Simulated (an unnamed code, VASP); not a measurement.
# Two plane-wave programs on Ge3N4

POSCAR

```
Ge3N4
1.0
    8.0439274434      0.0000000000      0.0000000000
   -4.0219637217      6.9662455122      0.0000000000
    0.0000000000      0.0000000000      3.0800560706
Ge N
6 8
Direct
    0.8286382129      0.2349383835      0.7500000000
    0.5936998293      0.8286382129      0.2500000000
    0.2349383835      0.4063001707      0.2500000000
    0.7650616165      0.5936998293      0.7500000000
    0.4063001707      0.1713617871      0.7500000000
    0.1713617871      0.7650616165      0.2500000000
    0.6666666667      0.3333333333      0.7500000000
    0.3333333333      0.6666666667      0.2500000000
    0.6693909105      0.9722062412      0.7500000000
    0.6971846693      0.6693909105      0.2500000000
    0.9722062412      0.3028153307      0.2500000000
    0.0277937588      0.6971846693      0.7500000000
    0.3306090895      0.0277937588      0.2500000000
    0.3028153307      0.3306090895      0.7500000000
```

Contents of INCAR.step1:

```
PREC = Accurate
ENCUT = 660
ISMEAR = 0
SIGMA = 0.01
LREAL = F
LASPH = T
NELM = 120
NBANDS = 75
GGA = PE
ALGO = Normal
EDIFF = 1E-5
LWAVE = T
LCHARG = F
GGA_COMPAT = F
KPAR = 4
```

The input INCAR.step2:

```
PREC = Accurate
ENCUT = 660
EDIFF = 1E-6
ISMEAR = 0
SIGMA = 0.01
LREAL = F
LASPH = T
NELM = 120
ALGO = Normal
ISIF = 2
LWAVE = F
LCHARG = F
METAGGA = R2SCAN
LMIXTAU = T
NBANDS = 75
ISTART = 1
GGA_COMPAT = F
KPAR = 4
```

KPOINTS

```
Automatic mesh
0
Gamma
  6 6 8
```

Input for the unnamed code:

```yaml
crystal:
  lattice:
    - [8.0439274434, 0.0, 0.0]
    - [-4.0219637217, 6.9662455122, 0.0]
    - [0.0, 0.0, 3.0800560706]
  atoms:
    - { symbol: Ge, position: [0.8286382129, 0.2349383835, 0.75] }
    - { symbol: Ge, position: [0.5936998293, 0.8286382129, 0.25] }
    - { symbol: Ge, position: [0.2349383835, 0.4063001707, 0.25] }
    - { symbol: Ge, position: [0.7650616165, 0.5936998293, 0.75] }
    - { symbol: Ge, position: [0.4063001707, 0.1713617871, 0.75] }
    - { symbol: Ge, position: [0.1713617871, 0.7650616165, 0.25] }
    - { symbol: "N", position: [0.6666666667, 0.3333333333, 0.75] }
    - { symbol: "N", position: [0.3333333333, 0.6666666667, 0.25] }
    - { symbol: "N", position: [0.6693909105, 0.9722062412, 0.75] }
    - { symbol: "N", position: [0.6971846693, 0.6693909105, 0.25] }
    - { symbol: "N", position: [0.9722062412, 0.3028153307, 0.25] }
    - { symbol: "N", position: [0.0277937588, 0.6971846693, 0.75] }
    - { symbol: "N", position: [0.3306090895, 0.0277937588, 0.25] }
    - { symbol: "N", position: [0.3028153307, 0.3306090895, 0.75] }
kpoints:
  mp_grid: { grid: [6, 6, 8] }
  band_path:
    path:
      - [0.0, 0.0, 0.0]
      - [0.5, 0.0, 0.0]
      - [0.3333333333, 0.3333333333, 0.0]
      - [0.0, 0.0, 0.5]
      - [0.5, 0.0, 0.5]
      - [0.3333333333, 0.3333333333, 0.5]
    npoints: 1
hamiltonian:
  xc: r2scan
scf:
  occupations: { method: fixed }
  n_extra_bands: 7
output:
  forces: true
  stress: true
  eigenvalues: true
```

Alike in both runs: task single point; functional r2SCAN; k mesh 6 × 6 × 8; no spin polarisation.

```csv
,VASP,unnamed code
version,VASP 6.6.1,unnamed code
potentials or method,"VASP PAW PBE potentials, release 64 (Ge_d, N)","plane waves, PAW"
plane-wave cutoff (eV),660,500
occupations,"gaussian, width 0.01 eV",fixed
valence electrons in the cell,124,124
```

|  | VASP | unnamed code | unnamed code less VASP |
| --- | --- | --- | --- |
| gap on the k mesh at the Fermi level (eV) | 2.64 | 2.67 | +0.026 |
| pressure (GPa) | 0.7 | 0.0 | -0.65 |
| rms of the force components (eV/Å) | 0.004 | 0.002 | -0.0023 |

VASP's potentials were made for PBE, not for r2SCAN. Atom by atom the forces differ by 0.005 eV/Å (rms over components).

Cost of the runs:

|  | unnamed code | VASP |
| --- | --- | --- |
| wall time | 11 s | not given |
| run on | 2 threads | 4 cores (one MPI rank each) |
| processor | AMD EPYC 7R13 (Zen 3) | Intel Xeon Platinum 8259CL (Skylake/Cascade Lake) |
| GPUs | 1 NVIDIA H100 GPU | none |
| launch command | not recorded | `mpirun -np 4 vasp_std > vasp.out` |

Each time is that of a single run on a shared host, so it is rough. A time includes anything else that the run computed. The unnamed code was a development build.
